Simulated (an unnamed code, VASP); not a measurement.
## Two plane-wave programs on CsBr

```
Cs Br
1.0
     0.00000    4.09177    4.09177
     4.09177    0.00000    4.09177
     4.09177    4.09177    0.00000
Cs Br
1 1
Cartesian
  0.0000 0.0000 0.0000
  2.0459 2.0459 2.0459
```

Alike in both runs: task single point; functional PBE; k mesh 6 × 6 × 6; no spin polarisation.

```csv
,VASP,unnamed code
version,VASP 6.6.1,unnamed code
potentials or method,"VASP PAW PBE potentials, release 64 (Cs_sv, Br)","plane waves, PAW"
plane-wave cutoff (eV),500,420
occupations,"gaussian, width 0.01 eV",fixed
valence electrons in the cell,16,16
```

|  | VASP | unnamed code | unnamed code less VASP |
| --- | --- | --- | --- |
| gap on the k mesh at the Fermi level (eV) | 3.97 | 3.97 | +0.002 |
| pressure (GPa) | 0.0 | 0.0 | -0.01 |

Neither program's run includes spin-orbit coupling.

Cost of the runs:

- unnamed code: 2.6 s of wall time on 2 threads of an Intel Xeon Platinum 8259CL (Skylake/Cascade Lake), started by `dft run input.yaml --threads 2 --pin off --max-ram 2764MiB --backend cpu --events-out ev --progress --plain --runs-dir out`.

Each run was timed once on a shared host, so it is rough. A time includes anything else that the run computed. The unnamed code was a development build.
